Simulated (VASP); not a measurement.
# MgTl (P4/mmm) in VASP: notebook, part 2 of 2

VASP 6.6.1.

## 3. Electric field gradients, LDA (zz strain of +2 %)

The input, INCAR:

```
PREC     = Accurate       # precision mode
ENCUT    = 520            # plane-wave cutoff, eV
EDIFF    = 1E-8           # SCF threshold, eV
ISMEAR   = -1             # smearing method
SIGMA    = 0.05           # smearing width, eV
LREAL    = F              # projectors in reciprocal space
LASPH    = T              # aspherical terms in the spheres
NELM     = 120            # most SCF steps
ALGO     = Normal         # electronic algorithm
ISIF     = 2              # what is computed and relaxed
LWAVE    = F              # write WAVECAR
LCHARG   = F              # write CHGCAR
GGA      = CA             # functional
LEFG     = T            
NBANDS   = 14             # bands
GGA_COMPAT= F
```

The input, KPOINTS:

```
regular mesh
0
Gamma
  9 9 9
```

The input, POSCAR:

```
MgTl
1.0
    3.6350000000      0.0000000000      0.0000000000
    0.0000000000      3.6350000000      0.0000000000
    0.0000000000      0.0000000000      3.7077000000
Mg Tl
1 1
Direct
    0.0000000000      0.0000000000      0.0000000000
    0.5000000000      0.5000000000      0.5000000000
```

Potentials or basis: VASP PAW LDA potentials, release 64 (Mg, Tl_d).

Command:

```console
$ cat potpaw_LDA.64/Mg/POTCAR potpaw_LDA.64/Tl_d/POTCAR > POTCAR
$ mpirun -np 1 vasp_std > vasp.out
```

OUTCAR:

```text
PREC = Accurate
   ENCUT = 520
   EDIFF = 1E-8
   ISMEAR = -1
   LREAL = F
   LASPH = T
   NELM = 120
   ISIF = 2
   GGA = CA

 ion  position               nearest neighbor table
   1  0.000  0.000  0.000-   2 3.17   2 3.17   2 3.17   2 3.17   2 3.17   2 3.17   2 3.17   2 3.17

   2  0.500  0.500  0.500-   1 3.17   1 3.17   1 3.17   1 3.17   1 3.17   1 3.17   1 3.17   1 3.17

  LATTYP: Found a simple tetragonal cell.
 ALAT       =     3.6350000000
 C/A-ratio  =     1.0200000000

  Lattice vectors:

 A1 = (   3.6350000000,   0.0000000000,   0.0000000000)
 A2 = (   0.0000000000,   3.6350000000,   0.0000000000)
 A3 = (   0.0000000000,   0.0000000000,   3.7077000000)

Analysis of symmetry for initial positions (statically):
=====================================================================
 Subroutine PRICEL returns:
 Original cell was already a primitive cell.

 Routine SETGRP: Setting up the symmetry group for a
 simple tetragonal supercell.

 Subroutine GETGRP returns: Found 16 space group operations
 (whereof 16 operations were pure point group operations)
 out of a pool of 16 trial point group operations.

The static configuration has the point symmetry D_4h.

Analysis of symmetry for dynamics (positions and initial velocities):
=====================================================================
 Subroutine PRICEL returns:
 Original cell was already a primitive cell.

 Routine SETGRP: Setting up the symmetry group for a
 simple tetragonal supercell.

 Subroutine GETGRP returns: Found 16 space group operations
 (whereof 16 operations were pure point group operations)
 out of a pool of 16 trial point group operations.

[... 168 lines left out ...]
     12      10.6067      0.00000
     13      18.2618      0.00000
     14      18.4198      0.00000
[... 377 lines left out ...]
      1      -6.4572      2.00000
      2      -6.3671      2.00000
      3      -6.3526      2.00000
      4      -6.2528      2.00000
      5      -6.2281      2.00000
      6      -2.0031      2.00000
      7       0.9773      2.00000
      8       7.7332      0.00000
      9       8.5429      0.00000
     10      10.0434      0.00000
     11      10.4062      0.00000
     12      13.1066      0.00000
     13      13.9487      0.00000
     14      14.6788      0.00000

 [... further k-points ...]
[... 5 lines left out ...]
  --------------------------------------------------------------------------------------
  -------------------------------------------------------------------------------------
  Total       -1.0519788     -1.0519788     -0.9557334      0.0000000      0.0000000      0.0000000
  in kB      -34.4036209    -34.4036209    -31.2560397      0.0000000      0.0000000      0.0000000
  external PRESSURE =     -33.3544272 kB  Pullay stress =       0.0000000 kB

 VOLUME and BASIS-vectors are now :
 -----------------------------------------------------------------------------
  energy-cutoff  :      520.00
  volume of cell :       48.99
      direct lattice vectors                 reciprocal lattice vectors
     3.635000000  0.000000000  0.000000000     0.275103164  0.000000000  0.000000000
     0.000000000  3.635000000  0.000000000     0.000000000  0.275103164  0.000000000
     0.000000000  0.000000000  3.707700000     0.000000000  0.000000000  0.269708984

 POSITION                                       TOTAL-FORCE (eV/Angst)
 -----------------------------------------------------------------------------------
      0.00000      0.00000      0.00000         0.000000      0.000000      0.000000
      1.81750      1.81750      1.85385         0.000000      0.000000      0.000000
 -----------------------------------------------------------------------------------
    total drift:                                0.000000      0.000000      0.000000

  FREE ENERGIE OF THE ION-ELECTRON SYSTEM (eV)
  ---------------------------------------------------
  free  energy   TOTEN  =        -5.0355766637 eV

  energy  without entropy=       -5.0283237247  energy(sigma->0) =       -5.03195019

 Electric field gradients (V/A^2)
---------------------------------------------------------------------
 ion       V_xx      V_yy      V_zz      V_xy      V_xz      V_yz
---------------------------------------------------------------------
   1      -0.207    -0.207     0.414    -0.000    -0.000    -0.000
   2       6.895     6.895   -13.790     0.000    -0.000     0.000
---------------------------------------------------------------------

 Electric field gradients after diagonalization (V/A^2)
 (convention: |V_zz| > |V_xx| > |V_yy|)
----------------------------------------------------------------------
 ion       V_xx      V_yy      V_zz     asymmetry (V_yy - V_xx)/ V_zz
----------------------------------------------------------------------
   1      -0.207    -0.207     0.414       0.000
   2       6.895     6.895   -13.790       0.000
----------------------------------------------------------------------

           NMR quadrupolar parameters

 Cq : quadrupolar parameter    Cq=e*Q*V_zz/h
 eta: asymmetry parameters     (V_yy - V_xx)/ V_zz
 Q  : nuclear electric quadrupole moment in mb (millibarn)
----------------------------------------------------------------------
 ion       Cq(MHz)       eta       Q (mb)
----------------------------------------------------------------------
   1       0.001       0.000       1.000
   2      -0.033       0.000       1.000
----------------------------------------------------------------------
```

Run time: 26 s. Hardware: 1 thread of Intel Xeon (Emerald Rapids), shared host; peak memory 0.18 GiB.

What came out:

```yaml
Free_energy: -5.0356 eV
Pressure: -3.3 GPa
Band_gap_on_the_k_mesh: zero (an odd number of electrons rules out a gap without spin polarisation)
Largest_electric_field_gradient_by_atom: Mg +0.4; Tl -13.8 V/Å²
```

Electric field gradients, principal values (V/Å²):
```
atom   least  middle  greatest (by size)
1 Mg  -0.207  -0.207               0.414
2 Tl   6.895   6.895             -13.790
```

Caveat: the cell differs from its parent crystal (zz strain of +2 %); the cell stands under tension; without QUAD_EFG the Cq values of the log hold for a quadrupole moment of 1 mb, not for the nuclei; spin-orbit coupling is left out, which moves the levels of the heavy elements.
